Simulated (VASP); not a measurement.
Input of a VASP 6.6.1 run:

File INCAR:

```
ALGO = Fast ; EDIFF = 1E-6
EDIFFG = -0.005 ; ENCUT = 600
GGA = CA ; IBRION = 2
ISIF = 3 ; ISMEAR = 0
LASPH = T ; LCHARG = F
LREAL = F ; LWAVE = F
NELM = 100 ; NSW = 100
PREC = Accurate ; SIGMA = 0.1
```

File KPOINTS:

```
k-points
0
Gamma
  8 8 8
```

Contents of POSCAR:

```
Ta3Sb
1.0
    5.2650000000      0.0000000000      0.0000000000
    0.0000000000      5.2650000000      0.0000000000
    0.0000000000      0.0000000000      5.2650000000
Ta Sb
6 2
Direct
    0.2500000000      0.0000000000      0.5000000000
    0.5000000000      0.7500000000      0.0000000000
    0.7500000000      0.0000000000      0.5000000000
    0.5000000000      0.2500000000      0.0000000000
    0.0000000000      0.5000000000      0.7500000000
    0.0000000000      0.5000000000      0.2500000000
    0.0000000000      0.0000000000      0.0000000000
    0.5000000000      0.5000000000      0.5000000000
```

Potentials or basis: VASP PAW LDA potentials, release 64 (Ta_pv, Sb).

Run with:

```bash
$ cat potpaw_LDA.64/Ta_pv/POTCAR potpaw_LDA.64/Sb/POTCAR > POTCAR
$ mpirun -np 1 vasp_std > vasp.out
```

(1) What does it give for the relaxed cell?

(2) Predict the space group after relaxing (to 0.1 Å).

Answers

(1) a = 5.209 Å, b = 5.209 Å, c = 5.209 Å, α = 90.00°, β = 90.00°, γ = 90.00°.

(2) Pm-3n (No. 223).

Run time: the LDA cell relaxation behind this (8 atoms in its input) took 8.4 min (wall time) on one MPI rank of Intel Xeon 6975P-C (Granite Rapids). The host was shared, so the time is rough.
